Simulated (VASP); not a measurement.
Tl: single point with r2SCAN

Tl:

```xyz
1
Lattice="-1.9854 1.9854 1.9854 1.9854 -1.9854 1.9854 1.9854 1.9854 -1.9854" Properties=species:S:1:pos:R:3 pbc="T T T"
Tl    0.0000    0.0000    0.0000
```

This isn't the form of Tl at room conditions, which is hcp.

- Program: VASP 6.6.1
- Task: single point
- Functional: r2SCAN
- Potentials or basis: VASP PAW PBE potentials, release 64 (Tl_d)
- Cutoff: 520 eV
- k mesh: 13 × 13 × 13
- Occupations: fermi-dirac, width 0.1 eV
- Spin: no spin polarisation

```
Pressure               : -1.1 GPa
Band gap on the k mesh : zero (an odd number of electrons rules out a gap without spin polarisation)
```

Levels at points of the mesh, in eV from the Fermi level:
```tsv
k point	band 2	band 3	band 4	band 5	band 6	band 7	band 8	band 9	band 10	band 11
(0.00, 0.00, 0.00)	-12.16	-12.16	-11.80	-11.80	-9.88	10.14	10.14	10.14	12.78	12.78
```

It took 2.9 min on 1 thread of Intel Xeon 8259CL, on a shared host, peak memory 0.18 GiB.

Caveat: the PAW data sets were made with another functional, which shifts forces and pressure a little; spin-orbit coupling is left out, which moves the levels of the heavy elements.
